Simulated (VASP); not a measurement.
Wanted: the native input for a VASP 6.6.1 run.

```
Task                   : relaxation of cell and atoms
Functional             : PBE
Potentials or basis    : VASP PAW PBE potentials, release 64 (Li_sv, Ta_pv, H)
Cutoff                 : 600 eV
k mesh                 : 12 × 12 × 8
Occupations            : gaussian, width 0.02 eV
Spin                   : no spin polarisation
Dipole correction      : no
Further INCAR settings : ALGO = Normal; EDIFF = 1e-06; IBRION = 2; EDIFFG = -0.01; NSW = 100; ISIF = 3
```

The structure of LiTaH6 lies in POSCAR:

```
LiTaH6
1.0
    2.9522548090     -1.6610638616      0.0000000000
    2.9522548090      1.6610638616      0.0000000000
   -2.0710236770      0.0000000000      5.5025006089
Li Ta H
1 1 6
Direct
    0.6483550333      0.3516449667      0.0000000000
    0.0958384544      0.9041615456      0.5000000000
    0.2732417337      0.9223982031      0.8397159773
    0.8305192967      0.4626833836      0.6838677054
    0.0776017969      0.7267582663      0.1602840227
    0.5373166164      0.1694807033      0.3161322946
    0.9288336158      0.4030050818      0.3491948248
    0.5969949182      0.0711663842      0.6508051752
```

The input as run:

INCAR

```
SYSTEM = LiTaH6
  ALGO = Normal
  EDIFF = 1E-6
  EDIFFG = -0.01
  ENCUT = 600
  GGA = PE
  IBRION = 2
  ISIF = 3
  ISMEAR = 0
  LASPH = .TRUE.
  LCHARG = .FALSE.
  LREAL = .FALSE.
  LWAVE = .FALSE.
  NELM = 100
  NSW = 100
  PREC = Accurate
  SIGMA = 0.02
```

KPOINTS

```
k-points
0
G
  12 12 8
  0 0 0
```

Potentials or basis: VASP PAW PBE potentials, release 64 (Li_sv, Ta_pv, H).

Run with:

```bash
$ cat potpaw_PBE.64/Li_sv/POTCAR potpaw_PBE.64/Ta_pv/POTCAR potpaw_PBE.64/H/POTCAR > POTCAR
$ mpirun -np 1 vasp_std > vasp.out
```

Results of the run:

The energy gained by relaxing is 0.0 meV/atom and the ionic steps are 3. The pressure after relaxing is -0.1 GPa, the largest force after relaxing is 0.009 eV/Å and the band gap on the k mesh is 0.48 eV (least direct gap 0.99 eV).

Caveat: the cutoff is under 1.25 times the usual one of these potentials, so pressure, stress and relaxed cells hold a basis-set (Pulay) error; spin-orbit coupling is left out, which moves the levels of the heavy elements.

Wall time 8.5 min on 1 thread of Oxide Virtual Turin-like Processor (shared host), peak memory 0.42 GiB.
